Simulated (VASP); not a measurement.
# Ni3C2 (an interface model) in VASP: a series of runs, part 2 of 2

VASP 6.6.1. Earlier steps stand in the parts before.

## (3) Single point, PBEsol+D3(BJ), collinear spin, ferromagnetic start

Contents of INCAR:

```
  ALGO = Normal
  DIPOL = 0.5 0.5 0.522
  EDIFF = 1E-6
  ENCUT = 520
  GGA = PS
  GGA_COMPAT = F
  IDIPOL = 3
  ISIF = 2
  ISMEAR = 1
  ISPIN = 2
  IVDW = 12
  LASPH = T
  LCHARG = F
  LDIPOL = T
  LMAXMIX = 4
  LORBIT = 11
  LREAL = F
  LWAVE = F
  MAGMOM = 0.81 0.85 0.77 0 0
  NBANDS = 31
  NELM = 200
  NELMDL = -8
  PREC = Accurate
  SIGMA = 0.1
```

Contents of KPOINTS:

```
k-points
0
Gamma
  15 15 1
```

Contents of POSCAR:

```
Ni3C2
1.0
    2.4252740623      0.0000000285      0.0000000000
   -1.2126370558      2.1003489348      0.0000000000
    0.0000000000      0.0000000000     20.8604451968
Ni C
3 2
Direct
    0.0000000000      0.0000000000      0.3355633082
    0.6666666667      0.3333333333      0.4299529186
    0.3333333333      0.6666666667      0.5244307073
    1.0000000000      0.0000000000      0.6603520868
    0.3333333333      0.6666666667      0.6602103076
```

Potentials or basis: VASP PAW PBE potentials, release 64 (Ni, C).

The run is started by

```sh
$ cat potpaw_PBE.64/Ni/POTCAR potpaw_PBE.64/C/POTCAR > POTCAR
$ mpirun -np 1 vasp_std > vasp.out
```

OUTCAR:

```text
EDIFF = 1E-6
   ENCUT = 520
   GGA = PS
   ISIF = 2
   ISMEAR = 1
   ISPIN = 2
   IVDW = 12
   LASPH = T
   LORBIT = 11
   LREAL = F
   NELM = 200
   NELMDL = -8
   PREC = Accurate
 IVDW          = 12

 ion  position               nearest neighbor table
   1  0.000  0.000  0.336-   2 2.42   2 2.42   2 2.42
   2  0.667  0.333  0.430-   1 2.42   1 2.42   1 2.42   3 2.42   3 2.42   3 2.42
   3  0.333  0.667  0.524-   2 2.42   2 2.42   2 2.42
   4  0.000  0.000  0.660-   5 1.40   5 1.40   5 1.40
   5  0.333  0.667  0.660-   4 1.40   4 1.40   4 1.40

  LATTYP: Found a hexagonal cell.
 ALAT       =     2.4252740623
 C/A-ratio  =     8.6012733658

  Lattice vectors:

 A1 = (   2.4252740623,   0.0000000285,   0.0000000000)
 A2 = (  -1.2126370558,   2.1003489348,   0.0000000000)
 A3 = (   0.0000000000,   0.0000000000,  20.8604451968)

Analysis of symmetry for initial positions (statically):
=====================================================================
 Subroutine PRICEL returns:
 Original cell was already a primitive cell.

 Routine SETGRP: Setting up the symmetry group for a
 hexagonal supercell.

 Subroutine GETGRP returns: Found  6 space group operations
 (whereof  6 operations were pure point group operations)
 out of a pool of 24 trial point group operations.

The static configuration has the point symmetry C_3v.

Analysis of symmetry for dynamics (positions and initial velocities):
=====================================================================
 Subroutine PRICEL returns:
 Original cell was already a primitive cell.

 Routine SETGRP: Setting up the symmetry group for a
 hexagonal supercell.

 Subroutine GETGRP returns: Found  6 space group operations
 (whereof  6 operations were pure point group operations)
 out of a pool of 24 trial point group operations.

The dynamic configuration has the point symmetry C_3v.

Analysis of structural, dynamic, and magnetic symmetry:
=====================================================================
 Subroutine PRICEL returns:
 Original cell was already a primitive cell.

 Routine SETGRP: Setting up the symmetry group for a
 hexagonal supercell.

 Subroutine GETGRP returns: Found  6 space group operations
 (whereof  6 operations were pure point group operations)
 out of a pool of 24 trial point group operations.

The overall configuration has the point symmetry C_3v.

 Subroutine INISYM returns: Found  6 space group operations
 (whereof  6 operations are pure point group operations),
 and found     1 'primitive' translations

----------------------------------------------------------------------------------------

                                     Primitive cell

  volume of cell :     106.2615

  direct lattice vectors                    reciprocal lattice vectors
     2.425274062  0.000000029  0.000000000     0.412324532  0.238055686  0.000000000
    -1.212637056  2.100348935  0.000000000    -0.000000006  0.476111363  0.000000000
     0.000000000  0.000000000 20.860445197     0.000000000  0.000000000  0.047937615

  length of vectors
     2.425274062  2.425274062 20.860445197     0.476111363  0.476111363  0.047937615

  position of ions in fractional coordinates (direct lattice)
[... 93 lines left out ...]
   POTIM  = 0.5000    time-step for ionic-motion
   TEBEG  =    0.0;   TEEND  =   0.0 temperature during run
   PSTRESS=    0.0 pullay stress
   NELECT =      38.0000    total number of electrons
   NUPDOWN=      -1.0000    fix difference up-down
   EMIN   =  10.00;   EMAX   =-10.00  energy-range for DOS
   EFERMI =   0.00;   METHOD = LEGACY
   ISMEAR =     1;   SIGMA  =   0.10  broadening in eV -4-tet -1-fermi 0-gaus
   EFERMI_NEDOS =   21; number of points for ismear=-14 and -15
   IALGO  =     38    algorithm
   IMIX   =      4    mixing-type and parameters
     AMIX     =   0.40;   BMIX     =  1.00
     AMIX_MAG =   1.60;   BMIX_MAG =  1.00
  volume/ion in A,a.u.               =      21.25       143.42
  Fermi-wavevector in a.u.,A,eV,Ry     =   1.162012  2.195885 18.371576  1.350273
  Thomas-Fermi vector in A             =   2.298578
   LORBIT       =     11    0 simple, 1 ext, 2 COOP (PROOUT), +10 PAW based schemes
   GGA     = PS    functional components
   LHFCALC =     F    Hartree Fock is set to
   AEXX    =    0.0000 exact exchange contribution
   IVDW    =    12    specifies the selected vdW correction
   LEPSILON=     F    determine dielectric tensor
   LRPA    =     F    only Hartree local field effects (RPA)
 spin polarized calculation
 Methfessel and Paxton  Order N= 1 SIGMA  =   0.10
  energy-cutoff  :      520.00
  volume of cell :      106.26
 maximum number of plane-waves:      2913
 NGX is ok and might be reduce to    18
   NGX =  9   NGY =  9   NGZ = 77

 dipolmoment           0.000000      0.000000      0.003197 electrons x Angstroem

 number of electron      37.9999971 magnetization       2.0296434

 dipolmoment           0.000000      0.000000     -0.033564 electrons x Angstroem

 Free energy of the ion-electron system (eV)
  ---------------------------------------------------
  ext. energy  EPLUGINS =         0.00000000
  ---------------------------------------------------
  free energy    TOTEN  =       -36.20953269 eV

  energy without entropy =      -36.20952257  energy(sigma->0) =      -36.20952931

 E-fermi :   1.2838     XC(G=0):  -6.3853

 val. band max:        1.2776728250   @ k =   0.3333   0.3333   0.0000
 cond. band min:       1.3103400731   @ k =   0.2000   0.2000   0.0000
 fundamental gap:      0.0326672481
 Fermi energy:         1.2837553323

 spin component 1

 k-point     1 :       0.0000    0.0000    0.0000
  band No.  band energies     occupation
      1     -18.9191      1.00000
      2      -7.7501      1.00000
      3      -7.1730      1.00000
      4      -5.2641      1.00000
      5      -4.0264      1.00000
      6      -1.9929      1.00000
[... 805 lines left out ...]
     30      12.9575      0.00000
     31      13.2118      0.00000

 [... further k-points ...]

 spin component 2

 k-point     1 :       0.0000    0.0000    0.0000
  band No.  band energies     occupation
      1     -18.9166      1.00000
      2      -7.7491      1.00000
      3      -7.1709      1.00000
      4      -5.2219      1.00000
      5      -3.6888      1.00000
      6      -1.9903      1.00000
[... 805 lines left out ...]
     30      13.0341      0.00000
     31      13.3005      0.00000

 [... further k-points ...]

------------------------ aborting loop because EDIFF is reached ----------------------------------------

 vacuum level on the upper side and lower side of the slab       (xc-potential included)        -0.601         0.501

 Edisp (eV)   -1.09862

 E8    (eV) :    -0.7043

  FORCE on cell =-STRESS in cart. coord.  units (eV):
  Direction    XX          YY          ZZ          XY          YZ          ZX
  --------------------------------------------------------------------------------------
  -------------------------------------------------------------------------------------
  Total       1.32770     1.32770    -0.05279     0.00000     0.00000     0.00000
  in kB      20.01866    20.01866    -0.79593     0.00000     0.00000     0.00000
  external pressure =       13.08 kB  Pullay stress =        0.00 kB

 VOLUME and BASIS-vectors are now :
 -----------------------------------------------------------------------------
  energy-cutoff  :      520.00
  volume of cell :      106.26
      direct lattice vectors                 reciprocal lattice vectors
     2.425274062  0.000000029  0.000000000     0.412324532  0.238055686  0.000000000
    -1.212637056  2.100348935  0.000000000    -0.000000006  0.476111363  0.000000000
     0.000000000  0.000000000 20.860445197     0.000000000  0.000000000  0.047937615

 POSITION                                       TOTAL-FORCE (eV/Angst)
 -----------------------------------------------------------------------------------
      0.00000      0.00000      7.00000         0.000000     -0.000000      0.001715
      1.21264      0.70012      8.96901         0.000000     -0.000000      0.000485
     -0.00000      1.40023     10.93986         0.000000     -0.000000      0.005310
      0.00000      0.00000     13.77524         0.000000      0.000000     -0.000820
     -0.00000      1.40023     13.77228        -0.000000      0.000000     -0.006690
 -----------------------------------------------------------------------------------
    total drift:                               -0.000000     -0.000000     -0.000131

  FREE ENERGIE OF THE ION-ELECTRON SYSTEM (eV)
  ---------------------------------------------------
  free  energy   TOTEN  =       -37.3081506195 eV

  energy  without entropy=      -37.3081404996  energy(sigma->0) =      -37.30814725

 vacuum level on the upper side and lower side of the slab         5.243         6.337

 total charge

# of ion       s       p       d       tot
------------------------------------------
    1        0.523   0.442   8.326   9.291
    2        0.528   0.574   8.350   9.451
    3        0.521   0.449   8.347   9.317
    4        0.872   1.827   0.000   2.699
    5        0.871   1.833   0.000   2.704
--------------------------------------------------
tot          3.315   5.124  25.023  33.462

 magnetization (x)

# of ion       s       p       d       tot
------------------------------------------
    1       -0.004  -0.023   0.705   0.678
    2       -0.007  -0.025   0.746   0.714
    3       -0.003  -0.022   0.678   0.652
    4        0.000   0.005   0.000   0.005
    5       -0.000  -0.002   0.000  -0.002
--------------------------------------------------
tot         -0.014  -0.067   2.128   2.047
```

Wall time 8.6 min (1 thread of Intel Xeon Platinum 8488C (Sapphire Rapids), shared host); peak memory 0.35 GiB.

What came out:

- Free energy: -37.3082 eV
- Largest force: 0.007 eV/Å
- Band gap on the k mesh: zero (filled and empty bands overlap)
- Net moment: 2.03 μB per cell
- Site moments: Ni +0.68, +0.71, +0.65; C +0.01, -0.00 μB
- Valence electrons inside the program's atomic spheres: Ni 9.29, 9.45, 9.32; C 2.70
- Dispersion energy per atom: -0.220 eV

Forces in eV/Å, atoms in the order of the input:
```
Ni   0.000  0.000  0.002
Ni   0.000  0.000  0.000
Ni   0.000  0.000  0.005
C    0.000  0.000 -0.001
C    0.000  0.000 -0.007
```

Levels at points of the mesh, in eV from the Fermi level:
Spin up:
```tsv
k point	band 18	band 19	band 20	band 21	band 22	band 23
(0.00, 0.00, 0.00)	-0.96	-0.96	-0.91	-0.66	-0.66	0.54
```
Spin down:
```csv
k point,band 16,band 17,band 18,band 19,band 20,band 21
"(0.00, 0.00, 0.00)",-0.66,-0.66,-0.64,-0.29,-0.29,0.12
```

Caveat: the PAW data sets were made with another functional, which shifts forces and pressure a little.
